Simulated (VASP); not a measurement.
# WSeS in VASP: settings compared, part 2 of 2

VASP 6.6.1.

### 3 Single point, PBE-based global hybrid

File POSCAR:

```
WSeS
1.0
    3.2628297587      0.0000000000      0.0000000000
   -1.6314148794      2.8256934593      0.0000000000
    0.0000000000      0.0000000000     30.5333788144
W S Se
1 1 1
Direct
    0.0000000000      0.0000000000      0.2971836955
    0.3333333333      0.6666666667      0.3465573520
    0.6666666667      0.3333333333      0.2405371113
```

File INCAR.step1:

```
  ALGO = Normal
  DIPOL = 0.5 0.5 0.295
  EDIFF = 1E-5
  ENCUT = 400
  GGA = PE
  GGA_COMPAT = F
  IDIPOL = 3
  ISIF = 2
  ISMEAR = -1
  LASPH = T
  LDIPOL = T
  LREAL = F
  LWAVE = T
  NBANDS = 20
  NELM = 120
  NELMDL = -8
  PREC = Accurate
  SIGMA = 0.02
```

File INCAR.step2:

```
  AEXX = 0.15
  ALGO = Normal
  DIPOL = 0.5 0.5 0.295
  EDIFF = 1E-6
  ENCUT = 400
  GGA = PE
  GGA_COMPAT = F
  IDIPOL = 3
  ISIF = 2
  ISMEAR = -1
  ISTART = 1
  LASPH = T
  LCHARG = T
  LDIPOL = T
  LELF = T
  LHFCALC = T
  LREAL = F
  LVACPOTAV = T
  LVHAR = T
  LWAVE = F
  NBANDS = 20
  NELM = 120
  PREC = Accurate
  PRECFOCK = Normal
  SIGMA = 0.02
```

File KPOINTS:

```
k-points
0
Gamma
  6 6 1
```

Potentials or basis: VASP PAW PBE potentials, release 64 (W_sv, S, Se).

Command:

```
$ cat potpaw_PBE.64/W_sv/POTCAR potpaw_PBE.64/S/POTCAR potpaw_PBE.64/Se/POTCAR > POTCAR
$ cp INCAR.step1 INCAR
$ mpirun -np 1 vasp_std > vasp.out
$ cp INCAR.step2 INCAR
$ mpirun -np 1 vasp_std > vasp.out
```

OUTCAR:

```text
AEXX = 0.15
   EDIFF = 1E-6
   ENCUT = 400
   GGA = PE
   ISIF = 2
   ISMEAR = -1
   ISTART = 1
   LASPH = T
   LHFCALC = T
   LREAL = F
   NELM = 120
   PREC = Accurate
   PRECFOCK = Normal

 ion  position               nearest neighbor table
   1  0.000  0.000  0.297-   2 2.41   2 2.41   2 2.41   3 2.56   3 2.56   3 2.56
   2  0.333  0.667  0.347-   1 2.41   1 2.41   1 2.41
   3  0.667  0.333  0.241-   1 2.56   1 2.56   1 2.56

  LATTYP: Found a hexagonal cell.
 ALAT       =     3.2628297587
 C/A-ratio  =     9.3579441995

  Lattice vectors:

 A1 = (   3.2628297587,   0.0000000000,   0.0000000000)
 A2 = (  -1.6314148794,   2.8256934593,   0.0000000000)
 A3 = (   0.0000000000,   0.0000000000,  30.5333788144)

Analysis of symmetry for initial positions (statically):
=====================================================================
 Subroutine PRICEL returns:
 Original cell was already a primitive cell.

 Routine SETGRP: Setting up the symmetry group for a
[... 158 lines left out ...]
  free energy    TOTEN  =       -25.59284205 eV

  energy without entropy =      -25.59284205  energy(sigma->0) =      -25.59284205

 E-fermi :  -2.2848     XC(G=0):  -2.2080

 val. band max:       -2.6499094594   @ k =   0.0000   0.0000   0.0000
 cond. band min:      -1.8977103169   @ k =   0.1667   0.1667   0.0000
 fundamental gap:      0.7521991425
 Fermi energy:        -2.2848027396

 k-point     1 :       0.0000    0.0000    0.0000
  band No.  band energies     occupation
      1     -80.0458      2.00000
      2     -43.3106      2.00000
      3     -43.3106      2.00000
      4     -43.2850      2.00000
      5     -19.1184      2.00000
      6     -17.6666      2.00000
[... 150 lines left out ...]
     19       6.0019      0.00000
     20       6.2945      0.00000

------------------------ aborting loop because EDIFF is reached ----------------------------------------

  FORCE on cell =-STRESS in cart. coord.  units (eV):
  Direction    XX          YY          ZZ          XY          YZ          ZX
  --------------------------------------------------------------------------------------
  -------------------------------------------------------------------------------------
  Total       -0.3571250     -0.3571250     -0.1959205      0.0000000     -0.0000000     -0.0000000
  in kB       -2.0325279     -2.0325279     -1.1150545      0.0000000     -0.0000000     -0.0000000
  external PRESSURE =      -1.7267034 kB  Pullay stress =       0.0000000 kB

 VOLUME and BASIS-vectors are now :
 -----------------------------------------------------------------------------
  energy-cutoff  :      400.00
  volume of cell :      281.51
      direct lattice vectors                 reciprocal lattice vectors
     3.262829759  0.000000000  0.000000000     0.306482432  0.176947715  0.000000000
    -1.631414879  2.825693459  0.000000000     0.000000000  0.353895429  0.000000000
     0.000000000  0.000000000 30.533378814     0.000000000  0.000000000  0.032751043

 POSITION                                       TOTAL-FORCE (eV/Angst)
 -----------------------------------------------------------------------------------
      0.00000      0.00000      9.07402         0.000000     -0.000000     -0.190215
     -0.00000      1.88380     10.58157        -0.000000      0.000000      0.054539
      1.63141      0.94190      7.34441        -0.000000      0.000000      0.135677
 -----------------------------------------------------------------------------------
    total drift:                               -0.000002      0.000001      0.000758

  FREE ENERGIE OF THE ION-ELECTRON SYSTEM (eV)
  ---------------------------------------------------
  free  energy   TOTEN  =       -25.5928420460 eV

  energy  without entropy=      -25.5928420450  energy(sigma->0) =      -25.59284205

 vacuum level on the upper side and lower side of the slab         2.669         2.110
```

OSZICAR.step1:

```text
N       E                     dE             d eps       ncg     rms          rms(c)
DAV:   1     0.157884822475E+03    0.15788E+03   -0.11676E+04   336   0.802E+02
DAV:   2    -0.593738962155E+01   -0.16382E+03   -0.15898E+03   388   0.200E+02
DAV:   3    -0.228404772575E+02   -0.16903E+02   -0.16810E+02   380   0.630E+01
[... 16 lines left out ...]
DAV:  20    -0.218326236519E+02   -0.44674E-04   -0.13640E-06   264   0.572E-03    0.524E-03
DAV:  21    -0.218326774156E+02   -0.53764E-04   -0.27638E-06   268   0.689E-03    0.354E-03
DAV:  22    -0.218326970063E+02   -0.19591E-04   -0.45488E-07   240   0.251E-03    0.275E-03
DAV:  23    -0.218327080756E+02   -0.11069E-04   -0.30196E-07   228   0.187E-03    0.585E-04
DAV:  24    -0.218327125317E+02   -0.44561E-05   -0.23621E-07   248   0.129E-03
   1 F= -.21832713E+02 E0= -.21832656E+02  d E =-.112593E-03
```

Wall time 15 min (1 thread of Intel Xeon Platinum 8488C (Sapphire Rapids), shared host); peak memory 0.35 GiB.

What came out:

```yaml
Free_energy: -25.5928 eV
Largest_force: 0.190 eV/Å
Band_gap_on_the_k_mesh: zero (band 13 reaches -1.47 eV, above the bottom of band 14 at -2.65 eV)
```

Forces in eV/Å, atoms in the order of the input:
```
W    0.000  0.000 -0.190
S    0.000  0.000  0.055
Se   0.000  0.000  0.136
```

Levels at points of the mesh, in eV from the Fermi level:
| k point | band 10 | band 11 | band 12 | band 13 | band 14 | band 15 | band 16 | band 17 |
| --- | --- | --- | --- | --- | --- | --- | --- | --- |
| (0.00, 0.00, 0.00) | -3.88 | -1.12 | -1.08 | -1.08 | -0.37 | -0.37 | 4.01 | 4.09 |
| (0.50, 0.00, 0.00) | -4.83 | -3.84 | -2.57 | -2.18 | 1.91 | 2.57 | 4.18 | 4.32 |

Caveat: the k points lie up to 0.37 Å⁻¹ apart; the PAW data sets were made with another functional, which shifts forces and pressure a little; spin-orbit coupling is left out, which moves the levels of the heavy elements.
